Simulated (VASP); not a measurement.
Input of a VASP 6.6.1 run:

Contents of INCAR:

```
  PREC = Accurate
  ENCUT = 520
  EDIFF = 1E-7
  ISMEAR = 0
  SIGMA = 0.03
  LREAL = False
  LASPH = True
  NELM = 100
  ALGO = Normal
  ISIF = 2
  LWAVE = False
  LCHARG = True
  GGA = PE
  LELF = True
  LVHAR = True
  NBANDS = 43
```

File KPOINTS:

```
Automatic mesh
0
Gamma
  9 9 6
```

Contents of POSCAR:

```
Si2W
1.0
    4.5661651910      0.0000000000      0.0000000000
   -2.2830825955      3.9544150533      0.0000000000
    0.0000000000      0.0000000000      6.7880611730
Si W
6 3
Direct
    0.8425991990      0.6851983979      0.5000000000
    0.1574008010      0.8425991990      0.8333333333
    0.6851983979      0.8425991990      0.1666666667
    0.1574008010      0.3148016021      0.5000000000
    0.8425991990      0.1574008010      0.8333333333
    0.3148016021      0.1574008010      0.1666666667
    0.0000000000      0.5000000000      0.1666666667
    0.5000000000      0.5000000000      0.8333333333
    0.5000000000      0.0000000000      0.5000000000
```

Potentials or basis: VASP PAW PBE potentials, release 64 (Si, W_sv).

Launch:

```sh
$ cat potpaw_PBE.64/Si/POTCAR potpaw_PBE.64/W_sv/POTCAR > POTCAR
$ mpirun -np 1 vasp_std > vasp.out
```

Question: Estimate the band gap on the k mesh.

Answer: 0.07 eV (least direct gap 0.83 eV).

Question: Predict the largest force.

Answer: 0.975 eV/Å.

Stress tensor (GPa, compression positive):
```
 3.13  0.00  0.00
 0.00  3.13  0.00
 0.00  0.00 -5.66
```

Caveat: the stress differs along the axes, from -6 to 3 GPa; spin-orbit coupling is left out, which moves the levels of the heavy elements. A k mesh can miss the band edges.

Timing: the PBE single point behind this (9 atoms in its input) needed 2 min on one MPI rank of Intel Xeon 6975P-C (Granite Rapids). The host was shared with other jobs, which can slow a run.
